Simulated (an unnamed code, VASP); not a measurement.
## Al3H2: VASP beside the unnamed code

INCAR

```
PREC = Accurate
ENCUT = 600
EDIFF = 1E-7
ISMEAR = 0
SIGMA = 0.1
LREAL = F
LASPH = T
NELM = 100
ALGO = Normal
ISIF = 3
LWAVE = F
LCHARG = F
GGA = PE
IBRION = 2
NSW = 100
EDIFFG = -0.01
```

Contents of KPOINTS:

```
regular mesh
0
Gamma
  8 12 6
```

The input POSCAR:

```
Al3H2
1.0
    4.1453108978      0.0000000000      0.0000000000
    0.0000000000      2.7642375142      0.0000000000
   -0.0462059760      0.0000000000      5.7022683078
Al H
3 2
Direct
    0.9980270163      0.5000000000      0.7387877727
    0.0019729837      0.5000000000      0.2612122273
    0.5000000000      0.0000000000      0.0000000000
    0.2717538055      0.5000000000      0.5024198375
    0.7282461945      0.5000000000      0.4975801625
```

Input for the unnamed code:

```yaml
crystal:
  lattice:
    - [4.1453108978, 0.0, 0.0]
    - [0.0, 2.7642375142, 0.0]
    - [-0.046205976, 0.0, 5.7022683078]
  atoms:
    - { symbol: Al, position: [0.9980270163, 0.5, 0.7387877727] }
    - { symbol: Al, position: [0.0019729837, 0.5, 0.2612122273] }
    - { symbol: Al, position: [0.5, 0.0, 0.0] }
    - { symbol: H, position: [0.2717538055, 0.5, 0.5024198375] }
    - { symbol: H, position: [0.7282461945, 0.5, 0.4975801625] }
basis:
  ecutwfc: 420
kpoints:
  mp_grid: { grid: [8, 12, 6] }
hamiltonian:
  xc: pbe
scf:
  occupations: { method: gaussian, width: 0.1 }
output:
  forces: true
  stress: true
  eigenvalues: true
relax:
  adjacent_minimum: "off"
  f_tol: 0.01
  max_steps: 80
  cell: { stress_tol: 0.05 }
```

Change from the starting cell: the structure that the rattled cell fell into.

Alike in both runs: task relaxation of cell and atoms; functional PBE; k mesh 8 × 12 × 6; occupations gaussian, width 0.1 eV; no spin polarisation.

|  | VASP | unnamed code |
| --- | --- | --- |
| version | VASP 6.6.1 | unnamed code |
| potentials or method | VASP PAW PBE potentials, release 64 (Al, H) | scalar-relativistic, plane waves, PAW |
| plane-wave cutoff (eV) | 600 | 420 |
| valence electrons in the cell | 11 | 11 |

The unnamed code gave:

```
gap on the k mesh at the Fermi level, each at its own relaxed structure (eV)  : none
relaxed volume (Å³/atom)                                                      : 13.03
relaxed length of the cell vector where the two differ most in proportion (Å) : 4.111
```

Question: What did VASP give for the same quantities?

Answer: gap on the k mesh at the Fermi level, each at its own relaxed structure (eV): none; relaxed volume (Å³/atom): 13.02; relaxed length of the cell vector where the two differ most in proportion (Å): 4.108.

A gap of «none» marks a metal or a gap that the smearing closes.

Cost of the runs:

|  | VASP | unnamed code |
| --- | --- | --- |
| wall time | not given | 40 s |
| run on | 1 core | 1 thread |
| processor | Intel Xeon Platinum 8375C (Ice Lake) | AMD EPYC 7R43 (Zen 3) |
| launch command | `mpirun -np 1 vasp_std > vasp.out` | `dft run input.yaml --threads 1 --pin off --max-ram 2560MiB --backend cpu --events-out ev --progress --plain --runs-dir out` |

Each time is that of a single run on a shared host, so it is rough. The unnamed code's time covers its whole relaxation, of 7 steps. The unnamed code was a development build. These times show the scale of the cost.
